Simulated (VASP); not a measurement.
A run of VASP 6.6.1 is set up as follows.

INCAR

```
  PREC = Accurate
  ENCUT = 500
  EDIFF = 1E-6
  ISMEAR = 0
  SIGMA = 0.05
  LREAL = False
  LASPH = True
  NELM = 120
  ALGO = Normal
  ISIF = 2
  LWAVE = False
  LCHARG = True
  GGA = PE
  LELF = True
  LVHAR = True
  NBANDS = 17
  GGA_COMPAT = False
```

File KPOINTS:

```
regular mesh
0
Gamma
  10 10 10
```

POSCAR

```
TePb
1.0
    0.0000000000      3.2310000000      3.2310000000
    3.2310000000      0.0000000000      3.2310000000
    3.2310000000      3.2310000000      0.0000000000
Te Pb
1 1
Direct
    0.5000000000      0.5000000000      0.5000000000
    0.0000000000      0.0000000000      0.0000000000
```

Potentials or basis: VASP PAW PBE potentials, release 64 (Te, Pb_d).

Run with:

```sh
$ cat potpaw_PBE.64/Te/POTCAR potpaw_PBE.64/Pb_d/POTCAR > POTCAR
$ mpirun -np 1 vasp_std > vasp.out
```

**Question.** Estimate the band gap on the k mesh.

**Answer.** 0.74 eV.

**Question.** What does it give for the pressure?

**Answer.** 2.1 GPa.

Caveat: spin-orbit coupling is left out, which moves the levels of the heavy elements. A k mesh can miss the band edges.

Cost: the PBE single point behind this (2 atoms in its input) took 65 s on one MPI rank of Intel Xeon 8481C. The host was shared, so the time is rough.
